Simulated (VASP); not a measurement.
# MnSb (P6_3/mmc) in VASP: further runs

The runs below take MnSb through single point, with r2SCAN.

Program: VASP 6.6.1. These are calculated values, not measurements. Logs are shortened: lines on timing, memory, paths and dates and some standing lists are left out, and cuts for length are marked.

### 1 The cell of the first run

Symmetry: P6_3/mmc, No. 194, hexagonal system. The conventional cell has a = 4.140 Å, b = 4.140 Å, c = 5.790 Å, α = 90.00°, β = 90.00°, γ = 120.00°. Sb (site symmetry -6m2) has 6 Mn at 2.79 Å and 6 Sb at 3.75 Å within 3.8 Å. Within 3.7 Å of Mn (site symmetry -3m) lie 6 Sb at 2.79 Å and 2 Mn at 2.90 Å.

### 2 Single point, r2SCAN, collinear spin, ferromagnetic start

File POSCAR:

```
MnSb
1.0
    4.1400020900      0.0000000000      0.0000000000
   -2.0700010500      3.5853469800      0.0000000000
    0.0000000000      0.0000000000      5.7900000000
Sb Mn
2 2
Direct
    0.3333333300      0.6666666700      0.2500000000
    0.6666666700      0.3333333300      0.7500000000
    0.0000000000      0.0000000000      0.0000000000
    0.0000000000      0.0000000000      0.5000000000
```

File INCAR.step1:

```
ALGO = Normal ; EDIFF = 1E-4
ENCUT = 520 ; GGA = PE
ISMEAR = -1 ; ISPIN = 2
LASPH = T ; LCHARG = F
LMAXMIX = 4 ; LREAL = F
LWAVE = T ; MAGMOM = 0 0 4.5 4.5
NBANDS = 30 ; NELM = 150
PREC = Accurate ; SIGMA = 0.05
```

File INCAR.step2:

```
ALGO = Normal ; EDIFF = 1E-6
ENCUT = 520 ; ISIF = 2
ISMEAR = -1 ; ISPIN = 2
ISTART = 1 ; LASPH = T
LCHARG = F ; LMAXMIX = 4
LMIXTAU = T ; LORBIT = 11
LREAL = F ; LWAVE = F
MAGMOM = 0 0 4.5 4.5 ; METAGGA = R2SCAN
NBANDS = 30 ; NELM = 150
PREC = Accurate ; SIGMA = 0.05
```

File KPOINTS:

```
k-points
0
Gamma
  8 8 5
```

Potentials or basis: VASP PAW PBE potentials, release 64 (Sb, Mn_pv).

Command:

```
$ cat potpaw_PBE.64/Sb/POTCAR potpaw_PBE.64/Mn_pv/POTCAR > POTCAR
$ cp INCAR.step1 INCAR
$ mpirun -np 1 vasp_std > vasp.out
$ cp INCAR.step2 INCAR
$ mpirun -np 1 vasp_std > vasp.out
```

OUTCAR:

```text
EDIFF = 1E-6
   ENCUT = 520
   ISIF = 2
   ISMEAR = -1
   ISPIN = 2
   ISTART = 1
   LASPH = T
   LORBIT = 11
   LREAL = F
   METAGGA = R2SCAN
   NELM = 150
   PREC = Accurate

 ion  position               nearest neighbor table
   1  0.333  0.667  0.250-   3 2.79   4 2.79   3 2.79   4 2.79   3 2.79   4 2.79   2 3.75   2 3.75
                             2 3.75   2 3.75   2 3.75   2 3.75
   2  0.667  0.333  0.750-   3 2.79   4 2.79   3 2.79   4 2.79   3 2.79   4 2.79   1 3.75   1 3.75
                             1 3.75   1 3.75   1 3.75   1 3.75
   3  0.000  0.000  0.000-   1 2.79   2 2.79   2 2.79   1 2.79   2 2.79   1 2.79   4 2.90   4 2.90

   4  0.000  0.000  0.500-   1 2.79   2 2.79   2 2.79   1 2.79   2 2.79   1 2.79   3 2.90   3 2.90

  LATTYP: Found a hexagonal cell.
 ALAT       =     4.1400020900
 C/A-ratio  =     1.3985500186

  Lattice vectors:

 A1 = (   4.1400020900,   0.0000000000,   0.0000000000)
 A2 = (  -2.0700010500,   3.5853469800,   0.0000000000)
 A3 = (   0.0000000000,   0.0000000000,   5.7900000000)

Analysis of symmetry for initial positions (statically):
=====================================================================
 Subroutine PRICEL returns:
 Original cell was already a primitive cell.

 Routine SETGRP: Setting up the symmetry group for a
 hexagonal supercell.

 Subroutine GETGRP returns: Found 24 space group operations
 (whereof 12 operations were pure point group operations)
 out of a pool of 24 trial point group operations.

The static configuration has the point symmetry D_3d.
 The point group associated with its full space group is D_6h.

Analysis of symmetry for dynamics (positions and initial velocities):
=====================================================================
 Subroutine PRICEL returns:
 Original cell was already a primitive cell.

 Routine SETGRP: Setting up the symmetry group for a
 hexagonal supercell.

 Subroutine GETGRP returns: Found 24 space group operations
 (whereof 12 operations were pure point group operations)
 out of a pool of 24 trial point group operations.

The dynamic configuration has the point symmetry D_3d.
 The point group associated with its full space group is D_6h.

Analysis of structural, dynamic, and magnetic symmetry:
=====================================================================
 Subroutine PRICEL returns:
 Original cell was already a primitive cell.

 Routine SETGRP: Setting up the symmetry group for a
 hexagonal supercell.

 Subroutine GETGRP returns: Found 24 space group operations
 (whereof 12 operations were pure point group operations)
 out of a pool of 24 trial point group operations.

The overall configuration has the point symmetry D_3d.
 The point group associated with its full space group is D_6h.

 Subroutine INISYM returns: Found 24 space group operations
 (whereof 12 operations are pure point group operations),
 and found     1 'primitive' translations

----------------------------------------------------------------------------------------

                                     Primitive cell

  volume of cell :      85.9430

  direct lattice vectors                    reciprocal lattice vectors
     4.140002090  0.000000000  0.000000000     0.241545772  0.139456517  0.000000000
    -2.070001050  3.585346980  0.000000000     0.000000000  0.278913033  0.000000000
     0.000000000  0.000000000  5.790000000     0.000000000  0.000000000  0.172711572

  length of vectors
     4.140002090  4.140002091  5.790000000     0.278913033  0.278913033  0.172711572

  position of ions in fractional coordinates (direct lattice)
     0.333333330  0.666666670  0.250000000
     0.666666670  0.333333330  0.750000000
     0.000000000  0.000000000  0.000000000
     0.000000000  0.000000000  0.500000000

  ion indices of the primitive-cell ions
   primitive index   ion index
                 1           1
                 2           2
                 3           3
                 4           4

----------------------------------------------------------------------------------------

 KPOINTS: k-points

Automatic generation of k-mesh.
 Grid dimensions read from file:
 generate k-points for:    8    8    5

 Generating k-lattice:

  Cartesian coordinates                     Fractional coordinates (reciprocal lattice)
     0.030193221  0.017432065  0.000000000     0.125000000  0.000000000  0.000000000
     0.000000000  0.034864129  0.000000000     0.000000000  0.125000000  0.000000000
     0.000000000  0.000000000  0.034542314     0.000000000  0.000000000  0.200000000

  Length of vectors
     0.034864129  0.034864129  0.034542314

  Shift w.r.t. Gamma in fractional coordinates (k-lattice)
     0.000000000  0.000000000  0.000000000

 Subroutine IBZKPT returns following result:
 ===========================================

 Found     30 irreducible k-points:

 Following reciprocal coordinates:
            Coordinates               Weight
  0.000000  0.000000  0.000000      1.000000
  0.125000  0.000000  0.000000      6.000000
  0.250000  0.000000  0.000000      6.000000
  0.375000 -0.000000  0.000000      6.000000
  0.500000  0.000000  0.000000      3.000000
  0.125000  0.125000  0.000000      6.000000
[... 16 lines left out ...]
  0.250000  0.000000  0.400000     12.000000
  0.375000 -0.000000  0.400000     12.000000
 [... further k-points ...]
   k-points           NKPTS =     30   k-points in BZ     NKDIM =     30   number of bands    NBANDS=     30
   number of dos      NEDOS =    301   number of ions     NIONS =      4
   total plane-waves  NPLWV =  49152
   dimension x,y,z NGX =    32 NGY =   32 NGZ =   48
   dimension x,y,z NGXF=    64 NGYF=   64 NGZF=   96
   ions per type =               2   2
   NGX,Y,Z   is equivalent  to a cutoff of  12.85, 12.85, 13.78 a.u.
   NGXF,Y,Z  is equivalent  to a cutoff of  25.70, 25.70, 27.56 a.u.
 SYSTEM =  unknown system
   PREC   = accura    normal or accurate (medium, high low for compatibility)
   ISTART =      1    job   : 0-new  1-cont  2-samecut
   ICHARG =      0    charge: 1-file 2-atom 10-const
   ISPIN  =      2    spin polarized calculation?
   LNONCOLLINEAR =      F non collinear calculations
   LSORBIT =      F    spin-orbit coupling
   LASPH  =      T    aspherical Exc in radial PAW
   ENCUT  =  520.0 eV  38.22 Ry    6.18 a.u.   7.70  7.70 10.77*2*pi/ulx,y,z
   NELM   =    150;   NELMIN=  2; NELMDL=  0     # of ELM steps
   EDIFF  = 0.1E-05   stopping-criterion for ELM
   LREAL  =      F    real-space projection
   EDIFFG = 0.1E-04   stopping-criterion for IOM
   NSW    =      0    number of steps for IOM
   IBRION =     -1    ionic relax: 0-MD 1-quasi-New 2-CG
   NFREE  =      0    steps in history (QN), initial steepest desc. (CG)
   ISIF   =      2    stress and relaxation
   ISYM   =      2    0-nonsym 1-usesym 2-fastsym
   POTIM  = 0.5000    time-step for ionic-motion
   TEBEG  =    0.0;   TEEND  =   0.0 temperature during run
   PSTRESS=    0.0 pullay stress
   NELECT =      36.0000    total number of electrons
   NUPDOWN=      -1.0000    fix difference up-down
   EMIN   =  10.00;   EMAX   =-10.00  energy-range for DOS
   EFERMI =   0.00;   METHOD = LEGACY
   ISMEAR =    -1;   SIGMA  =   0.05  broadening in eV -4-tet -1-fermi 0-gaus
   EFERMI_NEDOS =   21; number of points for ismear=-14 and -15
   IALGO  =     38    algorithm
   IMIX   =      4    mixing-type and parameters
     AMIX     =   0.40;   BMIX     =  1.00
     AMIX_MAG =   1.60;   BMIX_MAG =  1.00
  volume/ion in A,a.u.               =      21.49       144.99
  Fermi-wavevector in a.u.,A,eV,Ry     =   1.224914  2.314752 20.414372  1.500414
  Thomas-Fermi vector in A             =   2.359971
   LORBIT       =     11    0 simple, 1 ext, 2 COOP (PROOUT), +10 PAW based schemes
   METAGGA = R2SCAN    functional components
   LHFCALC =     F    Hartree Fock is set to
   AEXX    =    0.0000 exact exchange contribution
   IVDW    =     0    specifies the selected vdW correction
   LEPSILON=     F    determine dielectric tensor
   LRPA    =     F    only Hartree local field effects (RPA)
 spin polarized calculation
  energy-cutoff  :      520.00
  volume of cell :       85.94
 maximum number of plane-waves:      2350
 NGX is ok and might be reduce to    32

 number of electron      36.0000012 magnetization       7.3643375

 Free energy of the ion-electron system (eV)
  ---------------------------------------------------
  ext. energy  EPLUGINS =         0.00000000
  ---------------------------------------------------
  free energy    TOTEN  =       -81.99986765 eV

  energy without entropy =      -81.98559851  energy(sigma->0) =      -81.99273308

 E-fermi :   7.8452     XC(G=0): -11.2652

 val. band max:        7.8184553760   @ k =   0.3750  -0.0000   0.4000
 cond. band min:       7.8690959721   @ k =   0.2500   0.1250   0.2000
 fundamental gap:      0.0506405962
 Fermi energy:         7.8451888345

 spin component 1

 k-point     1 :       0.0000    0.0000    0.0000
  band No.  band energies     occupation
      1     -44.9592      1.00000
      2     -44.9591      1.00000
      3     -44.9519      1.00000
      4     -44.9518      1.00000
      5     -44.8220      1.00000
      6     -44.7439      1.00000
[... 781 lines left out ...]
     29      15.8252      0.00000
     30      17.2903      0.00000

 [... further k-points ...]

 spin component 2

 k-point     1 :       0.0000    0.0000    0.0000
  band No.  band energies     occupation
      1     -39.6566      1.00000
      2     -39.6564      1.00000
      3     -39.6463      1.00000
      4     -39.6461      1.00000
      5     -39.6445      1.00000
      6     -39.5400      1.00000
[... 781 lines left out ...]
     29      16.6352      0.00000
     30      18.1055      0.00000

 [... further k-points ...]

------------------------ aborting loop because EDIFF is reached ----------------------------------------

  FORCE on cell =-STRESS in cart. coord.  units (eV):
  Direction    XX          YY          ZZ          XY          YZ          ZX
  --------------------------------------------------------------------------------------
  -------------------------------------------------------------------------------------
  Total        0.1471374      0.1471374      0.0540811     -0.0000000     -0.0000000      0.0000000
  in kB        2.7429843      2.7429843      1.0081970     -0.0000000     -0.0000000      0.0000000
  external PRESSURE =       2.1647219 kB  Pullay stress =       0.0000000 kB

 VOLUME and BASIS-vectors are now :
 -----------------------------------------------------------------------------
  energy-cutoff  :      520.00
  volume of cell :       85.94
      direct lattice vectors                 reciprocal lattice vectors
     4.140002090  0.000000000  0.000000000     0.241545772  0.139456517  0.000000000
    -2.070001050  3.585346980  0.000000000     0.000000000  0.278913033  0.000000000
     0.000000000  0.000000000  5.790000000     0.000000000  0.000000000  0.172711572

 POSITION                                       TOTAL-FORCE (eV/Angst)
 -----------------------------------------------------------------------------------
     -0.00000      2.39023      1.44750         0.000000      0.000000      0.000000
      2.07000      1.19512      4.34250        -0.000000     -0.000000      0.000000
      0.00000      0.00000      0.00000         0.000000      0.000000      0.000000
      0.00000      0.00000      2.89500         0.000000      0.000000      0.000000
 -----------------------------------------------------------------------------------
    total drift:                               -0.000004      0.000002      0.000000

  FREE ENERGIE OF THE ION-ELECTRON SYSTEM (eV)
  ---------------------------------------------------
  free  energy   TOTEN  =       -81.9998676535 eV

  energy  without entropy=      -81.9855985134  energy(sigma->0) =      -81.99273308

 total charge

# of ion       s       p       d       tot
------------------------------------------
    1        1.128   1.314   0.039   2.481
    2        1.128   1.314   0.039   2.481
    3        0.294   6.222   4.974  11.491
    4        0.294   6.222   4.974  11.491
--------------------------------------------------
tot          2.845  15.072  10.027  27.944

 magnetization (x)

# of ion       s       p       d       tot
------------------------------------------
    1        0.014  -0.202   0.005  -0.183
    2        0.014  -0.202   0.005  -0.183
    3        0.044   0.033   3.740   3.817
    4        0.044   0.033   3.740   3.817
--------------------------------------------------
tot          0.117  -0.337   7.489   7.269
```

Wall time 14 min (1 thread of Intel Xeon 8259CL, shared host); peak memory 0.34 GiB.

Results:

```yaml
Free_energy: -81.9999 eV
Pressure: 0.2 GPa
Net_moment: 7.36 μB per cell
Site_moments: Sb -0.18; Mn +3.82 μB
Valence_electrons_inside_the_program's_atomic_spheres: Sb 2.48; Mn 11.49
```

Caveat: the PAW data sets were made with another functional, which shifts forces and pressure a little; spin-orbit coupling is left out, which moves the levels of the heavy elements; the run started ferromagnetic, and an antiferromagnetic order may lie lower in energy.

### 3 Single point, r2SCAN, collinear spin, ferromagnetic start

POSCAR is that of step 2.

File INCAR.step1:

```
SYSTEM = MnSb
ALGO     = Normal         ! electronic algorithm
EDIFF    = 1E-4           ! SCF threshold, eV
ENCUT    = 520            ! plane-wave cutoff, eV
GGA      = PE             ! functional
ISMEAR   = -1             ! smearing method
ISPIN    = 2              ! spin polarisation
LASPH    = .True.         ! aspherical terms in the spheres
LCHARG   = .False.        ! write CHGCAR
LMAXMIX  = 4              ! l up to which the mixer works
LREAL    = .False.        ! projectors in reciprocal space
LWAVE    = .True.         ! write WAVECAR
MAGMOM   = 0 0 4.5 4.5    ! initial moments
NBANDS   = 30             ! bands
NELM     = 150            ! most SCF steps
PREC     = Accurate       ! precision mode
SIGMA    = 0.05           ! smearing width, eV
```

File INCAR.step2:

```
SYSTEM = MnSb
ALGO     = Normal         ! electronic algorithm
EDIFF    = 1E-6           ! SCF threshold, eV
ENCUT    = 520            ! plane-wave cutoff, eV
ISIF     = 2              ! what is computed and relaxed
ISMEAR   = -1             ! smearing method
ISPIN    = 2              ! spin polarisation
ISTART   = 1            
LASPH    = .True.         ! aspherical terms in the spheres
LCHARG   = .False.        ! write CHGCAR
LMAXMIX  = 4              ! l up to which the mixer works
LMIXTAU  = .True.       
LORBIT   = 11             ! projections on sites
LREAL    = .False.        ! projectors in reciprocal space
LWAVE    = .False.        ! write WAVECAR
MAGMOM   = 0 0 4.5 4.5    ! initial moments
METAGGA  = R2SCAN         ! meta-GGA
NBANDS   = 30             ! bands
NELM     = 150            ! most SCF steps
PREC     = Accurate       ! precision mode
SIGMA    = 0.05           ! smearing width, eV
```

File KPOINTS:

```
k-points
0
Gamma
  8 8 5
  0 0 0
```

Potentials or basis: VASP PAW PBE potentials, release 64 (Sb, Mn_pv).

Command:

```
$ cat potpaw_PBE.64/Sb/POTCAR potpaw_PBE.64/Mn_pv/POTCAR > POTCAR
$ cp INCAR.step1 INCAR
$ mpirun -np 1 vasp_std > vasp.out
$ cp INCAR.step2 INCAR
$ mpirun -np 1 vasp_std > vasp.out
```

OUTCAR:

```text
SYSTEM = MnSb
   EDIFF = 1E-6
   ENCUT = 520
   ISIF = 2
   ISMEAR = -1
   ISPIN = 2
   ISTART = 1
   LASPH = .True.
   LORBIT = 11
   LREAL = .False.
   METAGGA = R2SCAN
   NELM = 150
   PREC = Accurate

 ion  position               nearest neighbor table
   1  0.333  0.667  0.250-   3 2.79   4 2.79   3 2.79   4 2.79   3 2.79   4 2.79   2 3.75   2 3.75
                             2 3.75   2 3.75   2 3.75   2 3.75
   2  0.667  0.333  0.750-   3 2.79   4 2.79   3 2.79   4 2.79   3 2.79   4 2.79   1 3.75   1 3.75
                             1 3.75   1 3.75   1 3.75   1 3.75
   3  0.000  0.000  0.000-   1 2.79   2 2.79   2 2.79   1 2.79   2 2.79   1 2.79   4 2.90   4 2.90

   4  0.000  0.000  0.500-   1 2.79   2 2.79   2 2.79   1 2.79   2 2.79   1 2.79   3 2.90   3 2.90

  LATTYP: Found a hexagonal cell.
 ALAT       =     4.1400020900
[... 1820 lines left out ...]

 POSITION                                       TOTAL-FORCE (eV/Angst)
 -----------------------------------------------------------------------------------
     -0.00000      2.39023      1.44750         0.000000      0.000000      0.000000
      2.07000      1.19512      4.34250        -0.000000     -0.000000      0.000000
      0.00000      0.00000      0.00000         0.000000      0.000000      0.000000
      0.00000      0.00000      2.89500         0.000000      0.000000      0.000000
 -----------------------------------------------------------------------------------
    total drift:                               -0.000004      0.000002      0.000000

  FREE ENERGIE OF THE ION-ELECTRON SYSTEM (eV)
  ---------------------------------------------------
  free  energy   TOTEN  =       -81.9998676535 eV

  energy  without entropy=      -81.9855985134  energy(sigma->0) =      -81.99273308

 total charge

# of ion       s       p       d       tot
------------------------------------------
    1        1.128   1.314   0.039   2.481
    2        1.128   1.314   0.039   2.481
    3        0.294   6.222   4.974  11.491
    4        0.294   6.222   4.974  11.491
--------------------------------------------------
tot          2.845  15.072  10.027  27.944

 magnetization (x)

# of ion       s       p       d       tot
------------------------------------------
    1        0.014  -0.202   0.005  -0.183
    2        0.014  -0.202   0.005  -0.183
    3        0.044   0.033   3.740   3.817
    4        0.044   0.033   3.740   3.817
--------------------------------------------------
tot          0.117  -0.337   7.489   7.269
```

OUTCAR.step1:

```text
SYSTEM = MnSb
   EDIFF = 1E-4
   ENCUT = 520
   GGA = PE
   ISMEAR = -1
   ISPIN = 2
   LASPH = .True.
   LREAL = .False.
   NELM = 150
[... 1837 lines left out ...]
      2.07000      1.19512      4.34250        -0.000000     -0.000000      0.000000
      0.00000      0.00000      0.00000        -0.000000      0.000000      0.000000
      0.00000      0.00000      2.89500         0.000000      0.000000      0.000000
 -----------------------------------------------------------------------------------
    total drift:                               -0.000004      0.000002      0.000000

  FREE ENERGIE OF THE ION-ELECTRON SYSTEM (eV)
  ---------------------------------------------------
  free  energy   TOTEN  =       -26.3234344988 eV

  energy  without entropy=      -26.3022184192  energy(sigma->0) =      -26.31282646
```

It took 14 min on 1 thread of Intel Xeon 8259CL, shared host; peak memory 0.34 GiB.

What came out:

```yaml
Free_energy: -81.9999 eV
Pressure: 0.2 GPa
Net_moment: 7.36 μB per cell
Site_moments: Sb -0.18; Mn +3.82 μB
Valence_electrons_inside_the_program's_atomic_spheres: Sb 2.48; Mn 11.49
```

Levels at points of the mesh, in eV from the Fermi level:
Spin up:
```tsv
k point	band 20	band 21	band 22	band 23	band 24	band 25
(0.00, 0.00, 0.00)	0.37	0.37	1.95	1.95	2.67	3.13
(0.50, 0.00, 0.00)	-2.87	-2.48	-1.61	0.13	2.84	3.35
```
Spin down:
| k point | band 11 | band 12 | band 13 | band 14 | band 15 | band 16 | band 17 | band 18 |
| --- | --- | --- | --- | --- | --- | --- | --- | --- |
| (0.00, 0.00, 0.00) | -2.65 | -0.67 | 0.28 | 0.28 | 0.46 | 0.46 | 0.74 | 0.74 |
| (0.50, 0.00, 0.00) | -3.22 | -2.56 | -2.56 | -2.17 | -0.81 | 1.10 | 1.26 | 1.36 |

Caveat: the PAW data sets were made with another functional, which shifts forces and pressure a little; spin-orbit coupling is left out, which moves the levels of the heavy elements; the run started ferromagnetic, and an antiferromagnetic order may lie lower in energy.
